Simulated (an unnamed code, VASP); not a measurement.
# One calculation of TlBr, two programs

The input INCAR:

```
ALGO = Normal ; EDIFF = 1E-6
ENCUT = 500 ; GGA = PE
GGA_COMPAT = False ; ISIF = 2
ISMEAR = 0 ; LASPH = True
LCHARG = False ; LREAL = False
LWAVE = False ; NBANDS = 17
NELM = 120 ; PREC = Accurate
SIGMA = 0.015
```

The input KPOINTS:

```
k-points
0
Gamma
  7 7 7
```

Contents of POSCAR:

```
TlBr
1.0
    3.9800000000      0.0000000000      0.0000000000
    0.0000000000      3.9800000000      0.0000000000
    0.0000000000      0.0000000000      3.9800000000
Tl Br
1 1
Direct
    0.0000000000      0.0000000000      0.0000000000
    0.5000000000      0.5000000000      0.5000000000
```

Contents of input.yaml:

```yaml
crystal:
  lattice:
    - [3.98, 0.0, 0.0]
    - [0.0, 3.98, 0.0]
    - [0.0, 0.0, 3.98]
  atoms:
    - { symbol: Tl, position: [0.0, 0.0, 0.0] }
    - { symbol: Br, position: [0.5, 0.5, 0.5] }
kpoints:
  mp_grid: { grid: [7, 7, 7] }
scf:
  occupations: { method: gaussian, width: 0.015 }
hamiltonian:
  xc: pbe
  pseudopotentials: { kind: all_electron, lapw: { basis_error: 0.001 } }
output:
  forces: true
  stress: true
  eigenvalues: true
```

Alike in both runs: task single point; functional PBE; k mesh 7 × 7 × 7; occupations gaussian, width 0.015 eV; no spin polarisation.

|  | VASP | unnamed code |
| --- | --- | --- |
| version | VASP 6.6.1 | unnamed code |
| potentials or method | VASP PAW PBE potentials, release 64 (Tl_d, Br), cutoff 500 eV | all-electron LAPW, scalar-relativistic |

The unnamed code gave:

| Item | Value |
| --- | --- |
| gap on the k mesh at the Fermi level (eV) | 2.29 |
| least direct gap on the mesh (eV) | 2.29 |
| pressure (GPa) | 1.2 |

**Question.** Which values does VASP return?

**Answer.** gap on the k mesh at the Fermi level (eV): 2.30; least direct gap on the mesh (eV): 2.30; pressure (GPa): 1.2.

The unnamed code ran all-electron here, and VASP with PAW potentials.

Neither program's run includes spin-orbit coupling.

Run times:

- unnamed code: 4.2 s of wall time on 1 thread of an Intel Xeon Platinum 8488C (Sapphire Rapids), started by `dft run input.yaml --threads 1 --pin off --max-ram 3072MiB --backend cpu --events-out ev --progress --plain --runs-dir out`.

Each run was timed once on a shared host, so it is rough. A time includes anything else that the run computed. The unnamed code was a development build.
